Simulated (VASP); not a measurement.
Write the native input for VASP 6.6.1 that does the following.

- Task: single point
- Functional: LDA
- Potentials or basis: VASP PAW LDA potentials, release 64 (Zn, Se)
- Cutoff: 500 eV
- k mesh: 6 × 6 × 6
- Occupations: gaussian, width 0.02 eV
- Spin: no spin polarisation
- Dipole correction: no
- Further INCAR settings: ALGO = Normal; EDIFF = 1e-06; NBANDS = 16

The structure of ZnSe lies in POSCAR:

```
ZnSe
1.0
    0.0283380000      2.8479690000      2.8479690000
    2.8479690000      0.0283380000      2.8479690000
    2.8479690000      2.8479690000      0.0283380000
Zn Se
1 1
Direct
    0.0000000000      0.0000000000      0.0000000000
    0.2500000000      0.2500000000      0.2500000000
```

One way to write it, as run:

INCAR

```
SYSTEM = ZnSe
PREC     = Accurate       ! precision mode
ENCUT    = 500            ! plane-wave cutoff, eV
EDIFF    = 1E-6           ! SCF threshold, eV
ISMEAR   = 0              ! smearing method
SIGMA    = 0.02           ! smearing width, eV
LREAL    = .False.        ! projectors in reciprocal space
LASPH    = .True.         ! aspherical terms in the spheres
NELM     = 120            ! most SCF steps
ALGO     = Normal         ! electronic algorithm
ISIF     = 2              ! what is computed and relaxed
LWAVE    = .False.        ! write WAVECAR
LCHARG   = .True.         ! write CHGCAR
LELF     = .True.         ! ELF
LVHAR    = .True.       
NBANDS   = 16             ! bands
GGA_COMPAT= .False.
```

KPOINTS

```
regular mesh
0
Gamma
  6 6 6
  0 0 0
```

Potentials or basis: VASP PAW LDA potentials, release 64 (Zn, Se).

The run is started by

```sh
$ cat potpaw_LDA.64/Zn/POTCAR potpaw_LDA.64/Se/POTCAR > POTCAR
$ mpirun -np 1 vasp_std > vasp.out
```

It gave:

```json
{"Pressure": "-3.0 GPa", "Largest force": "0.073 eV/Å", "Band gap on the k mesh": "1.05 eV"}
```

Caveat: the cell stands under tension.

Wall time 21 s on 1 thread of AMD EPYC 7R43 64-Core Processor (Zen 3) (shared host), peak memory 0.12 GiB.
